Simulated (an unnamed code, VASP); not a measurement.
Two plane-wave programs on Os

The input INCAR:

```
PREC = Accurate
ENCUT = 520
EDIFF = 1E-6
ISMEAR = 0
SIGMA = 0.1
LREAL = F
LASPH = T
NELM = 100
ALGO = Normal
ISIF = 2
LWAVE = F
LCHARG = F
GGA = PE
NBANDS = 10
```

The input KPOINTS:

```
Automatic mesh
0
Gamma
  8 8 8
```

File POSCAR:

```
Os
1.0
    0.0000000000      1.9632567259      1.9632567259
    1.9632567259      0.0000000000      1.9632567259
    1.9632567259      1.9632567259      0.0000000000
Os
1
Direct
    0.0000000000      0.0000000000      0.0000000000
```

Input for the unnamed code:

```yaml
crystal:
  lattice:
    - [0.0, 1.9632567259, 1.9632567259]
    - [1.9632567259, 0.0, 1.9632567259]
    - [1.9632567259, 1.9632567259, 0.0]
  atoms:
    - { symbol: Os, position: [0.0, 0.0, 0.0] }
basis:
  ecutwfc: 420
kpoints:
  mp_grid: { grid: [8, 8, 8] }
hamiltonian:
  xc: pbe
scf:
  occupations: { method: gaussian, width: 0.1 }
output:
  forces: true
  stress: true
  eigenvalues: true
```

Alike in both runs: task single point; functional PBE; k mesh 8 × 8 × 8; occupations gaussian, width 0.1 eV; no spin polarisation.

|  | VASP | unnamed code |
| --- | --- | --- |
| version | VASP 6.6.1 | unnamed code |
| potentials or method | VASP PAW PBE potentials, release 64 (Os) | scalar-relativistic, plane waves, PAW |
| plane-wave cutoff (eV) | 520 | 420 |
| valence electrons in the cell | 8 | 16 |

VASP gave:

| Quantity | Value |
| --- | --- |
| gap on the k mesh at the Fermi level (eV) | none |
| pressure (GPa) | -19.1 |

Task: Estimate the unnamed code's values.

Result: gap on the k mesh at the Fermi level (eV): none; pressure (GPa): -18.7.

A gap of «none» marks a metal or a gap that the smearing closes. The functional is the same, so the differences come from potentials, cutoffs and numerics. VASP's potentials hold 8 valence electrons a cell and the unnamed code's 16, so a difference there can come from the potentials and not from the codes.

Spin-orbit coupling is off throughout.

Cost of the runs:

|  | unnamed code | VASP |
| --- | --- | --- |
| wall time | 0.95 s | not given |
| run on | 1 thread | 1 core |
| processor | Arm Neoverse N1 | Intel Xeon Platinum 8259CL (Skylake/Cascade Lake) |
| launch command | `dft run input.yaml --threads 1 --pin off --max-ram 1331MiB --backend cpu --events-out ev --progress --plain --runs-dir out` | `mpirun -np 1 vasp_std > vasp.out` |

Each time is that of a single run on a host shared with other jobs, which can slow it. A time includes anything else that the run computed. The unnamed code was a development build.
